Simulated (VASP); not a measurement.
# FePt3 (Pm-3m) in VASP: single point with PBE+D3(BJ)

Aim: the single point of FePt3 with PBE+D3(BJ).

All numbers are computed with VASP 6.6.1; they aren't measurements. Logs are shortened: lines on timing, memory, paths and dates and some standing lists are left out, and cuts for length are marked.

### Step 1. The cell of the first run

Symmetry: Pm-3m, No. 221, cubic system. The conventional cell has a = 3.872 Å, b = 3.872 Å, c = 3.872 Å, α = 90.00°, β = 90.00°, γ = 90.00°. Within 3.6 Å of Fe (site symmetry m-3m) lie 12 Pt at 2.74 Å. Within 3.6 Å of Pt (site symmetry 4/mmm) lie 4 Fe at 2.74 Å and 8 Pt at 2.74 Å.

### Step 2. Single point, PBE+D3(BJ), collinear spin, ferromagnetic start

Contents of INCAR:

```
  PREC = Accurate
  ENCUT = 520
  EDIFF = 1E-6
  ISMEAR = 0
  SIGMA = 0.1
  LREAL = False
  LASPH = True
  NELM = 150
  ALGO = Normal
  ISIF = 2
  LWAVE = False
  LCHARG = False
  ISPIN = 2
  MAGMOM = 3.74 0.4 0.4 0.4
  LORBIT = 11
  LMAXMIX = 4
  GGA = PE
  IVDW = 12
  NBANDS = 31
```

Contents of KPOINTS:

```
regular mesh
0
Gamma
  12 12 12
```

Contents of POSCAR:

```
FePt3
1.0
    3.8719583247      0.0000000000      0.0000000000
    0.0000000000      3.8719583247      0.0000000000
    0.0000000000      0.0000000000      3.8719583247
Fe Pt
1 3
Direct
    0.0000000000      0.0000000000      0.0000000000
    0.0000000000      0.5000000000      0.5000000000
    0.5000000000      0.5000000000      0.0000000000
    0.5000000000      0.0000000000      0.5000000000
```

Potentials or basis: VASP PAW PBE potentials, release 64 (Fe, Pt).

On the command line:

```
$ cat potpaw_PBE.64/Fe/POTCAR potpaw_PBE.64/Pt/POTCAR > POTCAR
$ mpirun -np 1 vasp_std > vasp.out
```

OUTCAR:

```text
PREC = Accurate
   ENCUT = 520
   EDIFF = 1E-6
   ISMEAR = 0
   LREAL = False
   LASPH = True
   NELM = 150
   ISIF = 2
   ISPIN = 2
   LORBIT = 11
   GGA = PE
   IVDW = 12
 IVDW          = 12

 ion  position               nearest neighbor table
   1  0.000  0.000  0.000-   2 2.74   3 2.74   4 2.74   2 2.74   4 2.74   2 2.74   3 2.74   2 2.74
                             3 2.74   4 2.74   4 2.74   3 2.74
   2  0.000  0.500  0.500-   1 2.74   3 2.74   4 2.74   1 2.74   3 2.74   1 2.74   4 2.74   1 2.74
                             3 2.74   4 2.74   3 2.74   4 2.74
   3  0.500  0.500  0.000-   1 2.74   2 2.74   4 2.74   2 2.74   4 2.74   1 2.74   4 2.74   4 2.74
                             1 2.74   2 2.74   2 2.74   1 2.74
   4  0.500  0.000  0.500-   1 2.74   2 2.74   3 2.74   1 2.74   3 2.74   2 2.74   3 2.74   3 2.74
                             1 2.74   2 2.74   1 2.74   2 2.74

  LATTYP: Found a simple cubic cell.
 ALAT       =     3.8719583247

  Lattice vectors:

 A1 = (   3.8719583247,   0.0000000000,   0.0000000000)
 A2 = (   0.0000000000,   3.8719583247,   0.0000000000)
 A3 = (   0.0000000000,   0.0000000000,   3.8719583247)

Analysis of symmetry for initial positions (statically):
=====================================================================
 Subroutine PRICEL returns:
 Original cell was already a primitive cell.

 Routine SETGRP: Setting up the symmetry group for a
 simple cubic supercell.

 Subroutine GETGRP returns: Found 48 space group operations
 (whereof 48 operations were pure point group operations)
 out of a pool of 48 trial point group operations.

The static configuration has the point symmetry O_h .

Analysis of symmetry for dynamics (positions and initial velocities):
=====================================================================
 Subroutine PRICEL returns:
 Original cell was already a primitive cell.

 Routine SETGRP: Setting up the symmetry group for a
 simple cubic supercell.

 Subroutine GETGRP returns: Found 48 space group operations
 (whereof 48 operations were pure point group operations)
 out of a pool of 48 trial point group operations.

The dynamic configuration has the point symmetry O_h .

Analysis of structural, dynamic, and magnetic symmetry:
=====================================================================
 Subroutine PRICEL returns:
 Original cell was already a primitive cell.

 Routine SETGRP: Setting up the symmetry group for a
 simple cubic supercell.

 Subroutine GETGRP returns: Found 48 space group operations
 (whereof 48 operations were pure point group operations)
 out of a pool of 48 trial point group operations.

The overall configuration has the point symmetry O_h .
[... 133 lines left out ...]
   LRPA    =     F    only Hartree local field effects (RPA)
 spin polarized calculation
 Gauss-broadening in eV      SIGMA  =   0.10
  energy-cutoff  :      520.00
  volume of cell :       58.05
 maximum number of plane-waves:      1596
 NGX is ok and might be reduce to    30
   NGX = 15   NGY = 15   NGZ = 15

 number of electron      37.9999988 magnetization       4.3615777

 Free energy of the ion-electron system (eV)
  ---------------------------------------------------
  ext. energy  EPLUGINS =         0.00000000
  ---------------------------------------------------
  free energy    TOTEN  =       -27.29321022 eV

  energy without entropy =      -27.27277575  energy(sigma->0) =      -27.28299298

 E-fermi :  10.1753     XC(G=0): -13.2490

 val. band max:       10.1737610207   @ k =   0.0833   0.0000   0.0000
 cond. band min:      10.1779859523   @ k =   0.4167   0.4167   0.0833
 fundamental gap:      0.0042249315
 Fermi energy:        10.1752556108

 spin component 1

 k-point     1 :       0.0000    0.0000    0.0000
  band No.  band energies     occupation
      1       0.0588      1.00000
      2       2.8059      1.00000
      3       3.4221      1.00000
      4       3.4221      1.00000
      5       3.6440      1.00000
      6       3.6440      1.00000
[... 805 lines left out ...]
     30      23.1993      0.00000
     31      23.2656      0.00000

 [... further k-points ...]

 spin component 2

 k-point     1 :       0.0000    0.0000    0.0000
  band No.  band energies     occupation
      1       0.1632      1.00000
      2       3.0075      1.00000
      3       3.9248      1.00000
      4       3.9248      1.00000
      5       4.0209      1.00000
      6       4.0209      1.00000
[... 805 lines left out ...]
     30      23.5852      0.00000
     31      23.6287      0.00000

 [... further k-points ...]

------------------------ aborting loop because EDIFF is reached ----------------------------------------

 Edisp (eV)   -2.60360

 E8    (eV) :    -1.1888

  FORCE on cell =-STRESS in cart. coord.  units (eV):
  Direction    XX          YY          ZZ          XY          YZ          ZX
  --------------------------------------------------------------------------------------
  -------------------------------------------------------------------------------------
  Total      -0.20014    -0.20014    -0.20014    -0.00000     0.00000    -0.00000
  in kB      -5.52410    -5.52410    -5.52410    -0.00000     0.00000    -0.00000
  external pressure =       -5.52 kB  Pullay stress =        0.00 kB

 VOLUME and BASIS-vectors are now :
 -----------------------------------------------------------------------------
  energy-cutoff  :      520.00
  volume of cell :       58.05
      direct lattice vectors                 reciprocal lattice vectors
     3.871958325  0.000000000  0.000000000     0.258267243  0.000000000  0.000000000
     0.000000000  3.871958325  0.000000000     0.000000000  0.258267243  0.000000000
     0.000000000  0.000000000  3.871958325     0.000000000  0.000000000  0.258267243

 POSITION                                       TOTAL-FORCE (eV/Angst)
 -----------------------------------------------------------------------------------
      0.00000      0.00000      0.00000         0.000000      0.000000      0.000000
      0.00000      1.93598      1.93598         0.000000      0.000000      0.000000
      1.93598      1.93598      0.00000         0.000000      0.000000      0.000000
      1.93598      0.00000      1.93598         0.000000      0.000000      0.000000
 -----------------------------------------------------------------------------------
    total drift:                                0.000000      0.000000     -0.000000

  FREE ENERGIE OF THE ION-ELECTRON SYSTEM (eV)
  ---------------------------------------------------
  free  energy   TOTEN  =       -29.8968097865 eV

  energy  without entropy=      -29.8763753174  energy(sigma->0) =      -29.88659255

 total charge

# of ion       s       p       d       tot
------------------------------------------
    1        0.386   0.431   6.048   6.864
    2        0.679   0.645   8.054   9.378
    3        0.679   0.645   8.054   9.378
    4        0.679   0.645   8.054   9.378
--------------------------------------------------
tot          2.424   2.366  30.209  34.999

 magnetization (x)

# of ion       s       p       d       tot
------------------------------------------
    1        0.013   0.018   3.201   3.231
    2       -0.006  -0.030   0.396   0.360
    3       -0.006  -0.030   0.396   0.360
    4       -0.006  -0.030   0.396   0.360
--------------------------------------------------
tot         -0.004  -0.072   4.388   4.312
```

Wall time 2.2 min (1 thread of Intel Xeon 6975P-C (Granite Rapids), shared host); peak memory 0.36 GiB.

What came out:

```
Free energy                                           : -29.8968 eV
Pressure                                              : -0.6 GPa
Net moment                                            : 4.36 μB per cell
Site moments                                          : Fe +3.23; Pt +0.36 μB
Valence electrons inside the program's atomic spheres : Fe 6.86; Pt 9.38
Dispersion energy per atom                            : -0.651 eV
```

Caveat: spin-orbit coupling is left out, which moves the levels of the heavy elements.
